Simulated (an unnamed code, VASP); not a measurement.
Two plane-wave programs on MgI2

File INCAR:

```
ALGO     = Normal         # electronic algorithm
DIPOL    = 0.5 0.5 0.291
EDIFF    = 1E-6           # SCF threshold, eV
ENCUT    = 520            # plane-wave cutoff, eV
GGA      = PE             # functional
IDIPOL   = 3            
ISIF     = 2              # what is computed and relaxed
ISMEAR   = -1             # smearing method
LASPH    = T              # aspherical terms in the spheres
LCHARG   = F              # write CHGCAR
LDIPOL   = T            
LREAL    = F              # projectors in reciprocal space
LWAVE    = F              # write WAVECAR
NBANDS   = 15             # bands
NELM     = 60             # most SCF steps
PREC     = Accurate       # precision mode
SIGMA    = 0.02           # smearing width, eV
```

File KPOINTS:

```
k-points
0
Gamma
  12 12 1
```

The input POSCAR:

```
MgI2
1.0
    4.0860463750      0.0000000000      0.0000000000
   -2.0430231875      3.5386199618      0.0000000000
    0.0000000000      0.0000000000     30.9076676032
Mg I
1 2
Direct
    0.3333333333      0.6666666667      0.2911898793
    0.6666666667      0.3333333333      0.3507496087
    0.6666666667      0.3333333333      0.2316301499
```

Input for the unnamed code:

```yaml
crystal:
  lattice:
    - [4.086046375, 0.0, 0.0]
    - [-2.0430231875, 3.5386199618, 0.0]
    - [0.0, 0.0, 30.9076676032]
  atoms:
    - { symbol: Mg, position: [0.3333333333, 0.6666666667, 0.2911898793] }
    - { symbol: I, position: [0.6666666667, 0.3333333333, 0.3507496087] }
    - { symbol: I, position: [0.6666666667, 0.3333333333, 0.2316301499] }
  periodic: [true, true, false]
kpoints:
  mp_grid: { grid: [12, 12, 1] }
  band_path:
    path:
      - [0, 0, 0]
      - [0.5, 0, 0]
      - [0.3333333333333, 0.3333333333333, 0]
      - [0, 0, 0]
    npoints: 10
hamiltonian:
  xc: pbe
scf:
  occupations: { method: fermi_dirac, width: 0.02 }
  n_extra_bands: 4
output:
  forces: true
  stress: true
  eigenvalues: true
```

Alike in both runs: task single point; functional PBE; k mesh 12 × 12 × 1; occupations fermi-dirac, width 0.02 eV; no spin polarisation.

|  | VASP | unnamed code |
| --- | --- | --- |
| version | VASP 6.6.1 | unnamed code |
| potentials or method | VASP PAW PBE potentials, release 64 (Mg, I) | plane waves, PAW |
| plane-wave cutoff (eV) | 520 | 420 |
| valence electrons in the cell | 16 | 44 |

|  | VASP | unnamed code | unnamed code less VASP |
| --- | --- | --- | --- |
| gap on the k mesh at the Fermi level (eV) | 2.97 | 2.98 | +0.017 |
| rms of the force components (eV/Å) | 0.026 | 0.030 | +0.0039 |

Atom by atom the forces differ by 0.004 eV/Å (rms over components). VASP's potentials hold 16 valence electrons a cell and the unnamed code's 44, so a difference there can come from the potentials and not from the codes.

Spin-orbit coupling is off throughout.

Time and hardware:

- unnamed code: 12 s of wall time on 2 threads of an AMD EPYC 7R13 (Zen 3), started by `dft run input.yaml --threads 2 --pin off --max-ram 20275MiB --backend cpu --events-out ev --progress --plain --runs-dir out`.

Each run was timed once on a host shared with other jobs, which can slow it. A run may also have computed things that aren't shown. The unnamed code was a development build.
